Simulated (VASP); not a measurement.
Wanted: the native input for a VASP 6.6.1 run.

- Task: single point
- Functional: PBE
- Potentials or basis: VASP PAW PBE potentials, release 64 (Te, Pb_d)
- Cutoff: 500 eV
- k mesh: 12 × 12 × 12
- Occupations: gaussian, width 0.02 eV
- Spin: no spin polarisation
- Dipole correction: no
- Further INCAR settings: ALGO = Normal; EDIFF = 1e-06; NBANDS = 17

The structure of TePb lies in POSCAR:

```
TePb
1.0
    0.0000000000      3.2310000000      3.2310000000
    3.2310000000      0.0000000000      3.2310000000
    3.2310000000      3.2310000000      0.0000000000
Te Pb
1 1
Direct
    0.5000000000      0.5000000000      0.5000000000
    0.0000000000      0.0000000000      0.0000000000
```

One way to write it, as run:

INCAR

```
  PREC = Accurate
  ENCUT = 500
  EDIFF = 1E-6
  ISMEAR = 0
  SIGMA = 0.02
  LREAL = F
  LASPH = T
  NELM = 120
  ALGO = Normal
  ISIF = 2
  LWAVE = F
  LCHARG = T
  GGA = PE
  LELF = T
  LVHAR = T
  NBANDS = 17
  GGA_COMPAT = F
```

KPOINTS

```
Automatic mesh
0
Gamma
  12 12 12
```

Potentials or basis: VASP PAW PBE potentials, release 64 (Te, Pb_d).

Command:

```console
$ cat potpaw_PBE.64/Te/POTCAR potpaw_PBE.64/Pb_d/POTCAR > POTCAR
$ mpirun -np 1 vasp_std > vasp.out
```

It gave:

- Pressure: 2.1 GPa
- Band gap on the k mesh: 0.74 eV

Caveat: spin-orbit coupling is left out, which moves the levels of the heavy elements.

It took 75 s on 1 thread of Intel Xeon 8481C, on a shared host, peak memory 0.25 GiB.
